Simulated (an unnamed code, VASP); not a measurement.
## One calculation of AlN, two programs

```
CELL_PARAMETERS angstrom
3.08200 0.00000 0.00000
-1.54100 2.66909 0.00000
0.00000 0.00000 28.00000
ATOMIC_POSITIONS crystal
Al 0.33333 0.66667 0.51020
N 0.66667 0.33333 0.48980
```

Alike in both runs: task single point; functional PBE; k mesh 9 × 9 × 1; occupations gaussian, width 0.02 eV; no spin polarisation.

|  | VASP | unnamed code |
| --- | --- | --- |
| version | VASP 6.6.1 | unnamed code |
| potentials or method | VASP PAW PBE potentials, release 64 (Al, N), cutoff 520 eV | scalar-relativistic, plane waves, PAW |
| valence electrons in the cell | 8 | 8 |

```csv
,VASP,unnamed code,unnamed code less VASP
gap on the k mesh at the Fermi level (eV),1.50,1.51,+0.003
least direct gap on the mesh (eV),1.50,1.51,+0.003
rms of the force components (eV/Å),1.914,1.907,-0.0070
```

Atom by atom the forces differ by 0.007 eV/Å (rms over components). With one functional, cell and mesh, what is left measures potentials, basis and numerics.

How long it took:

- unnamed code: 4.3 s of wall time on 1 thread of an Arm Neoverse V2, started by `dft run input.yaml --threads 1 --pin off --max-ram 3072MiB --backend cpu --events-out ev --progress --plain --runs-dir out`.

Each time is that of a single run on a shared host, so it is rough. A run may also have computed things that aren't shown. The unnamed code was a development build. These times show the scale of the cost.
